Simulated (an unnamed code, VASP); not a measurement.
Ge2Sb2S in VASP and in the unnamed code

```
CELL_PARAMETERS angstrom
4.56134 0.00000 0.00000
-2.28067 3.95024 0.00000
0.00000 0.00000 7.83912
ATOMIC_POSITIONS crystal
Ge 0.33333 0.66667 0.26217
Ge 0.66667 0.33333 0.73783
Sb 0.33333 0.66667 0.62930
Sb 0.66667 0.33333 0.37070
S 0.00000 0.00000 0.00000
```

Change from the starting cell: species swapped into the CaAl2Ge2 type (P-3m1, No. 164).

Alike in both runs: task relaxation of cell and atoms; functional PBE; k mesh 6 × 6 × 2; occupations gaussian, width 0.1 eV; no spin polarisation.

```csv
,VASP,unnamed code
version,VASP 6.6.1,unnamed code
potentials or method,"VASP PAW PBE potentials, release 64 (Ge_d, Sb, S), cutoff 600 eV","scalar-relativistic, plane waves, PAW"
valence electrons in the cell,44,64
```

```tsv
	VASP	unnamed code	unnamed code less VASP
gap on the k mesh at the Fermi level, each at its own relaxed structure (eV)	none	none	-
relaxed volume (Å³/atom)	23.69	23.68	-0.013
relaxed cell length with the largest relative difference (Å)	8.845	8.823	-0.0214
```

A gap of «none» marks a metal or a gap that the smearing closes. VASP's potentials hold 44 valence electrons a cell and the unnamed code's 64, so a difference there can come from the potentials and not from the codes.

The k mesh is coarse, so the values compare programs but aren't converged. Neither program's run includes spin-orbit coupling. Noted on VASP's run: the volume moved by over 15 %.

How long it took:

|  | VASP | unnamed code |
| --- | --- | --- |
| wall time | not given | 61 s |
| run on | 1 core | 1 thread |
| processor | Intel Xeon Platinum 8259CL (Skylake/Cascade Lake) | Arm Neoverse V2 |
| launch command | `mpirun -np 1 vasp_std > vasp.out` | `dft run input.yaml --threads 1 --pin off --max-ram 2560MiB --backend cpu --events-out ev --progress --plain --runs-dir out` |

Each run was timed once on a shared host, so it is rough. The unnamed code's time covers its whole relaxation, of 12 steps. The unnamed code was a development build.
